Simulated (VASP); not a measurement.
# WS4 in VASP: relaxation of the atoms with PBEsol

Aim: the relaxation of the atoms of WS4 with PBEsol.

Program: VASP 6.6.1. These are calculated values, not measurements. Logs are shortened: lines on timing, memory, paths and dates and some standing lists are left out, and cuts for length are marked.

**1. The cell of the first run**

The cell holds a slab with vacuum, 5 atoms: a = 3.146 Å, b = 3.146 Å, c = 47.773 Å, α = 90.00°, β = 90.00°, γ = 120.00°.

**2. Relaxation of the atoms, PBEsol**

File INCAR:

```
PREC     = Accurate       # precision mode
ENCUT    = 450            # plane-wave cutoff, eV
EDIFF    = 1E-7           # SCF threshold, eV
ISMEAR   = 0              # smearing method
SIGMA    = 0.05           # smearing width, eV
LREAL    = F              # projectors in reciprocal space
LASPH    = T              # aspherical terms in the spheres
NELM     = 120            # most SCF steps
ALGO     = Normal         # electronic algorithm
ISIF     = 2              # what is computed and relaxed
LWAVE    = F              # write WAVECAR
LCHARG   = F              # write CHGCAR
LDIPOL   = T            
IDIPOL   = 3            
DIPOL    = 0.5 0.5 0.500
GGA      = PS             # functional
IBRION   = 2              # ionic algorithm
NSW      = 90             # ionic steps
EDIFFG   = -0.03          # ionic threshold
GGA_COMPAT= F            
NELMIN   = 4            
NELMDL   = -8
```

File KPOINTS:

```
Automatic mesh
0
Gamma
  9 9 1
```

File POSCAR:

```
WS4
1.0
    3.1457762207      0.0000000000      0.0000000000
   -1.5728881103      2.7243221217      0.0000000000
    0.0000000000      0.0000000000     47.7730411408
S W
4 1
Selective dynamics
Direct
    0.6666666667      0.3333333333      0.1779246160  F F F
    0.6666666667      0.3333333333      0.4672011572  F F F
    0.6666666667      0.3333333333      0.5327988428  T T T
    0.6666666667      0.3333333333      0.8220753840  T T T
    0.3333333333      0.6666666667      0.5000000000  T T T
```

Potentials or basis: VASP PAW PBE potentials, release 64 (S, W_sv).

On the command line:

```bash
$ cat potpaw_PBE.64/S/POTCAR potpaw_PBE.64/W_sv/POTCAR > POTCAR
$ mpirun -np 1 vasp_std > vasp.out
```

OUTCAR:

```text
PREC = Accurate
   ENCUT = 450
   EDIFF = 1E-7
   ISMEAR = 0
   LREAL = F
   LASPH = T
   NELM = 120
   ISIF = 2
   GGA = PS
   IBRION = 2
   NSW = 90
   EDIFFG = -0.03
   NELMIN = 4
   NELMDL = -8

 ion  position               nearest neighbor table
   1  0.667  0.333  0.178-
   2  0.667  0.333  0.467-   5 2.40   5 2.40   5 2.40
   3  0.667  0.333  0.533-   5 2.40   5 2.40   5 2.40
   4  0.667  0.333  0.822-
   5  0.333  0.667  0.500-   2 2.40   3 2.40   2 2.40   3 2.40   2 2.40   3 2.40

  LATTYP: Found a hexagonal cell.
 ALAT       =     3.1457762207
 C/A-ratio  =    15.1864079925

  Lattice vectors:

 A1 = (   3.1457762207,   0.0000000000,   0.0000000000)
 A2 = (  -1.5728881103,   2.7243221217,   0.0000000000)
 A3 = (   0.0000000000,   0.0000000000,  47.7730411408)

Analysis of symmetry for initial positions (statically):
=====================================================================
 Subroutine PRICEL returns:
 Original cell was already a primitive cell.

 Routine SETGRP: Setting up the symmetry group for a
 hexagonal supercell.

 Subroutine GETGRP returns: Found 12 space group operations
 (whereof 12 operations were pure point group operations)
 out of a pool of 24 trial point group operations.

The static configuration has the point symmetry D_3h.

Analysis of symmetry for dynamics (positions and initial velocities):
=====================================================================
 Subroutine PRICEL returns:
 Original cell was already a primitive cell.

 Routine SETGRP: Setting up the symmetry group for a
 hexagonal supercell.

 Subroutine GETGRP returns: Found 12 space group operations
 (whereof 12 operations were pure point group operations)
 out of a pool of 24 trial point group operations.

The dynamic configuration has the point symmetry D_3h.

Analysis of constrained symmetry for selective dynamics:
=====================================================================
 Subroutine PRICEL returns:
 Original cell was already a primitive cell.

 Routine SETGRP: Setting up the symmetry group for a
 hexagonal supercell.

 Subroutine GETGRP returns: Found  6 space group operations
 (whereof  6 operations were pure point group operations)
 out of a pool of 24 trial point group operations.

The constrained configuration has the point symmetry C_3v.

 Subroutine INISYM returns: Found  6 space group operations
 (whereof  6 operations are pure point group operations),
 and found     1 'primitive' translations

----------------------------------------------------------------------------------------

                                     Primitive cell

  volume of cell :     409.4201

  direct lattice vectors                    reciprocal lattice vectors
     3.145776221  0.000000000  0.000000000     0.317886566  0.183531894  0.000000000
    -1.572888110  2.724322122  0.000000000     0.000000000  0.367063789  0.000000000
     0.000000000  0.000000000 47.773041141     0.000000000  0.000000000  0.020932308

  length of vectors
     3.145776221  3.145776221 47.773041141     0.367063789  0.367063789  0.020932308

  position of ions in fractional coordinates (direct lattice)
     0.666666667  0.333333333  0.177924616
     0.666666667  0.333333333  0.467201157
     0.666666667  0.333333333  0.532798843
     0.666666667  0.333333333  0.822075384
     0.333333333  0.666666667  0.500000000

  ion indices of the primitive-cell ions
   primitive index   ion index
                 1           1
                 2           2
                 3           3
                 4           4
                 5           5

----------------------------------------------------------------------------------------

 KPOINTS: Automatic mesh

Automatic generation of k-mesh.
 Grid dimensions read from file:
 generate k-points for:    9    9    1

 Generating k-lattice:

  Cartesian coordinates                     Fractional coordinates (reciprocal lattice)
     0.035320730  0.020392433  0.000000000     0.111111111 -0.000000000  0.000000000
     0.000000000  0.040784865  0.000000000     0.000000000  0.111111111  0.000000000
     0.000000000  0.000000000  0.020932308     0.000000000  0.000000000  1.000000000

  Length of vectors
     0.040784865  0.040784865  0.020932308

  Shift w.r.t. Gamma in fractional coordinates (k-lattice)
     0.000000000  0.000000000  0.000000000

 Subroutine IBZKPT returns following result:
 ===========================================

 Found     12 irreducible k-points:

 Following reciprocal coordinates:
            Coordinates               Weight
  0.000000  0.000000  0.000000      1.000000
  0.111111  0.000000  0.000000      6.000000
  0.222222  0.000000  0.000000      6.000000
  0.333333  0.000000  0.000000      6.000000
  0.444444  0.000000  0.000000      6.000000
  0.111111  0.111111  0.000000      6.000000
  0.222222  0.111111  0.000000     12.000000
  0.333333  0.111111  0.000000     12.000000
  0.444444  0.111111  0.000000      6.000000
  0.222222  0.222222  0.000000      6.000000
  0.333333  0.222222  0.000000     12.000000
  0.333333  0.333333  0.000000      2.000000
   k-points           NKPTS =     12   k-points in BZ     NKDIM =     12   number of bands    NBANDS=     23
   number of dos      NEDOS =    301   number of ions     NIONS =      5
   total plane-waves  NPLWV = 193536
   dimension x,y,z NGX =    24 NGY =   24 NGZ =  336
   dimension x,y,z NGXF=    48 NGYF=   48 NGZF=  672
   ions per type =               4   1
   NGX,Y,Z   is equivalent  to a cutoff of  12.68, 12.68, 11.69 a.u.
   NGXF,Y,Z  is equivalent  to a cutoff of  25.37, 25.37, 23.39 a.u.
 SYSTEM =  unknown system
   PREC   = accura    normal or accurate (medium, high low for compatibility)
   ISTART =      0    job   : 0-new  1-cont  2-samecut
   ICHARG =      2    charge: 1-file 2-atom 10-const
   ISPIN  =      1    spin polarized calculation?
   LNONCOLLINEAR =      F non collinear calculations
   LSORBIT =      F    spin-orbit coupling
   LASPH  =      T    aspherical Exc in radial PAW
   ENCUT  =  450.0 eV  33.07 Ry    5.75 a.u.   5.44  5.44 82.63*2*pi/ulx,y,z
   NELM   =    120;   NELMIN=  4; NELMDL= -8     # of ELM steps
   EDIFF  = 0.1E-06   stopping-criterion for ELM
   LREAL  =      F    real-space projection
   EDIFFG = -.3E-01   stopping-criterion for IOM
   NSW    =     90    number of steps for IOM
   IBRION =      2    ionic relax: 0-MD 1-quasi-New 2-CG
   NFREE  =      1    steps in history (QN), initial steepest desc. (CG)
   ISIF   =      2    stress and relaxation
   ISYM   =      2    0-nonsym 1-usesym 2-fastsym
   POTIM  = 0.5000    time-step for ionic-motion
   TEBEG  =    0.0;   TEEND  =   0.0 temperature during run
   PSTRESS=    0.0 pullay stress
   NELECT =      38.0000    total number of electrons
   NUPDOWN=      -1.0000    fix difference up-down
   EMIN   =  10.00;   EMAX   =-10.00  energy-range for DOS
   EFERMI =   0.00;   METHOD = LEGACY
   ISMEAR =     0;   SIGMA  =   0.05  broadening in eV -4-tet -1-fermi 0-gaus
   EFERMI_NEDOS =   21; number of points for ismear=-14 and -15
   IALGO  =     38    algorithm
   IMIX   =      4    mixing-type and parameters
     AMIX     =   0.40;   BMIX     =  1.00
     AMIX_MAG =   1.60;   BMIX_MAG =  1.00
  volume/ion in A,a.u.               =      81.88       552.58
  Fermi-wavevector in a.u.,A,eV,Ry     =   0.741219  1.400700  7.475109  0.549405
  Thomas-Fermi vector in A             =   1.835807
   LORBIT       =      0    0 simple, 1 ext, 2 COOP (PROOUT), +10 PAW based schemes
   GGA     = PS    functional components
   LHFCALC =     F    Hartree Fock is set to
   AEXX    =    0.0000 exact exchange contribution
   IVDW    =     0    specifies the selected vdW correction
   LEPSILON=     F    determine dielectric tensor
   LRPA    =     F    only Hartree local field effects (RPA)
 conjugate gradient relaxation of ions
 non-spin polarized calculation
 Gauss-broadening in eV      SIGMA  =   0.05
  energy-cutoff  :      450.00
  volume of cell :      409.42
 maximum number of plane-waves:      9057
 NGX is ok and might be reduce to    24
   NGX = 11   NGY = 11   NGZ =165

--------------------------------------- Ionic step        1  -------------------------------------------

 number of electron      37.9999991 magnetization

 Free energy of the ion-electron system (eV)
  ---------------------------------------------------
  ext. energy  EPLUGINS =         0.00000000
  ---------------------------------------------------
  free energy    TOTEN  =       -32.20800121 eV

  energy without entropy =      -32.20300673  energy(sigma->0) =      -32.20550397

------------------------ aborting loop EDIFF was not reached (unconverged)  ----------------------------

  FORCE on cell =-STRESS in cart. coord.  units (eV):
  Direction    XX          YY          ZZ          XY          YZ          ZX
  --------------------------------------------------------------------------------------
  -------------------------------------------------------------------------------------
  Total      260.2389262    260.2389262   -235.4597375      0.0000000      0.0000000     -0.0000000
  in kB     1018.3889306   1018.3889306   -921.4209178      0.0000000      0.0000000     -0.0000000
  external PRESSURE =     371.7856478 kB  Pullay stress =       0.0000000 kB
[... 26 lines left out ...]
--------------------------------------- Ionic step        2  -------------------------------------------

 number of electron      37.9999991 magnetization

------------------------ aborting loop EDIFF was not reached (unconverged)  ----------------------------

  FORCE on cell =-STRESS in cart. coord.  units (eV):
  Direction    XX          YY          ZZ          XY          YZ          ZX
  --------------------------------------------------------------------------------------
  -------------------------------------------------------------------------------------
  Total       -5.7158408     -5.7158408     -9.2626840     -0.0000000      0.0000000      0.0000000
  in kB      -22.3677107    -22.3677107    -36.2475168     -0.0000000      0.0000000      0.0000000
  external PRESSURE =     -26.9943127 kB  Pullay stress =       0.0000000 kB
[... 98 lines left out ...]
  FREE ENERGIE OF THE ION-ELECTRON SYSTEM (eV)
  ---------------------------------------------------
  free  energy   TOTEN  =       -29.8416451958 eV

  energy  without entropy=      -29.8251757717  energy(sigma->0) =      -29.83341048

 dipolmoment           0.000000      0.000000      0.000044 electrons x Angstroem

--------------------------------------- Ionic step        5  -------------------------------------------

 number of electron      37.9999991 magnetization

 dipolmoment           0.000000      0.000000     -0.000006 electrons x Angstroem

 Free energy of the ion-electron system (eV)
  ---------------------------------------------------
  ext. energy  EPLUGINS =         0.00000000
  ---------------------------------------------------
  free energy    TOTEN  =       -29.84166638 eV

  energy without entropy =      -29.82520005  energy(sigma->0) =      -29.83343322

 E-fermi :  -3.8679     XC(G=0):  -3.1848

 val. band max:       -3.8835151802   @ k =   0.1111   0.1111   0.0000
 cond. band min:      -3.8428970918   @ k =   0.4444   0.1111   0.0000
 fundamental gap:      0.0406180884
 Fermi energy:        -3.8679151581

 k-point     1 :       0.0000    0.0000    0.0000
  band No.  band energies     occupation
      1     -77.8059      2.00000
      2     -42.0796      2.00000
      3     -41.8900      2.00000
      4     -41.8900      2.00000
      5     -18.7766      2.00000
      6     -17.0845      2.00000
[... 301 lines left out ...]
     22      -1.9517      0.00000
     23      -0.5783      0.00000

------------------------ aborting loop because EDIFF is reached ----------------------------------------

 vacuum level on the upper side and lower side of the slab       (xc-potential included)        -0.071        -0.072

  FORCE on cell =-STRESS in cart. coord.  units (eV):
  Direction    XX          YY          ZZ          XY          YZ          ZX
  --------------------------------------------------------------------------------------
  -------------------------------------------------------------------------------------
  Total       -7.1581829     -7.1581829     -0.0295730     -0.0000000      0.0000000      0.0000000
  in kB      -28.0120055    -28.0120055     -0.1157277     -0.0000000      0.0000000      0.0000000
  external PRESSURE =     -18.7132463 kB  Pullay stress =       0.0000000 kB
[... 20 lines left out ...]
  FREE ENERGIE OF THE ION-ELECTRON SYSTEM (eV)
  ---------------------------------------------------
  free  energy   TOTEN  =       -29.8416663839 eV

  energy  without entropy=      -29.8252000477  energy(sigma->0) =      -29.83343322

 reached required accuracy - stopping structural energy minimisation

 vacuum level on the upper side and lower side of the slab         3.087         3.085
```

Run time: 41 min. Hardware: 1 thread of Oxide Virtual Turin-like, shared host; peak memory 0.54 GiB.

What came out:

* Free energy: -29.8417 eV
* Ionic steps: 5
* Band gap on the k mesh: zero (bands 19 and 20 overlap by 2.19 eV)

Step by step:
```
step  energy change (eV)  largest force on free atoms (eV/Å)  pressure (GPa)
   1              0.0000                              0.1297           37.18
   2              2.2734                              0.0530           -2.70
   3              2.3664                              0.0613           -1.89
   4              2.3664                              0.0465           -1.88
   5              2.3663                              0.0289           -1.87
```

Final structure:
```
S W
1.0
     3.14578    0.00000    0.00000
    -1.57289    2.72432    0.00000
     0.00000    0.00000   47.77304
S W
4 1
Cartesian
  1.5729 0.9081 8.5000
  1.5729 0.9081 22.3196
  1.5729 0.9081 25.4557
  1.5729 0.9081 39.2732
  0.0000 1.8162 23.8868
```

Caveat: the PAW data sets were made with another functional, which shifts forces and pressure a little; spin-orbit coupling is left out, which moves the levels of the heavy elements.

The gap in the log of VASP goes by the Fermi energy; the results here count the filled bands.